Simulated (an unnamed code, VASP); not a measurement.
**ZnO: VASP beside the unnamed code**

File POSCAR:

```
ZnO
1.0
    0.0000000000      2.0104384674      2.0104384674
    2.0104384674      0.0000000000      2.0104384674
    2.0104384674      2.0104384674      0.0000000000
Zn O
1 1
Direct
    0.0000000000      0.0000000000      0.0000000000
    0.5000000000      0.5000000000      0.5000000000
```

INCAR.step1

```
PREC = Accurate
ENCUT = 520
EDIFF = 1E-5
ISMEAR = 0
SIGMA = 0.01
LREAL = False
LASPH = True
NELM = 100
ALGO = Normal
ISIF = 2
LWAVE = True
GGA = PE
NBANDS = 16
```

The input INCAR.step2:

```
PREC = Accurate
ENCUT = 520
EDIFF = 1E-6
ISMEAR = 0
SIGMA = 0.01
LREAL = False
LASPH = True
NELM = 100
ALGO = Normal
ISIF = 2
LWAVE = False
LCHARG = True
GGA = PE
LHFCALC = True
HFSCREEN = 0.2079
PRECFOCK = Normal
LELF = True
LVHAR = True
ISTART = 1
NBANDS = 16
```

Contents of KPOINTS:

```
regular mesh
0
Gamma
  8 8 8
```

Input for the unnamed code:

```yaml
crystal:
  lattice:
    - [0.0, 2.0104384674, 2.0104384674]
    - [2.0104384674, 0.0, 2.0104384674]
    - [2.0104384674, 2.0104384674, 0.0]
  atoms:
    - { symbol: Zn, position: [0.0, 0.0, 0.0] }
    - { symbol: O, position: [0.5, 0.5, 0.5] }
kpoints:
  mp_grid: { grid: [8, 8, 8] }
  band_path:
    path:
      - [0.0, 0.0, 0.0]
      - [0.5, 0.0, 0.5]
      - [0.625, 0.25, 0.625]
      - [0.375, 0.375, 0.75]
      - [0.5, 0.5, 0.5]
      - [0.5, 0.25, 0.75]
    npoints: 1
hamiltonian:
  xc: hse06
scf:
  occupations: { method: fixed }
  n_extra_bands: 4
output:
  forces: true
  stress: true
  eigenvalues: true
```

Change from the starting cell: hydrostatic strain -5.8%.

Alike in both runs: task single point; functional HSE06; k mesh 8 × 8 × 8; no spin polarisation.

```csv
,VASP,unnamed code
version,VASP 6.6.1,unnamed code
potentials or method,"VASP PAW PBE potentials, release 64 (Zn, O)","plane waves, PAW"
plane-wave cutoff (eV),520,420
occupations,"gaussian, width 0.01 eV",fixed
valence electrons in the cell,18,18
```

|  | VASP | unnamed code | unnamed code less VASP |
| --- | --- | --- | --- |
| gap on the k mesh at the Fermi level (eV) | 3.81 | 3.89 | +0.087 |
| pressure (GPa) | 55.2 | 51.9 | -3.32 |

Both programs put the cell under a high pressure, so it lies far from rest at this level. The unnamed code's warnings: stress exchange threshold loose, stress scf threshold loose.
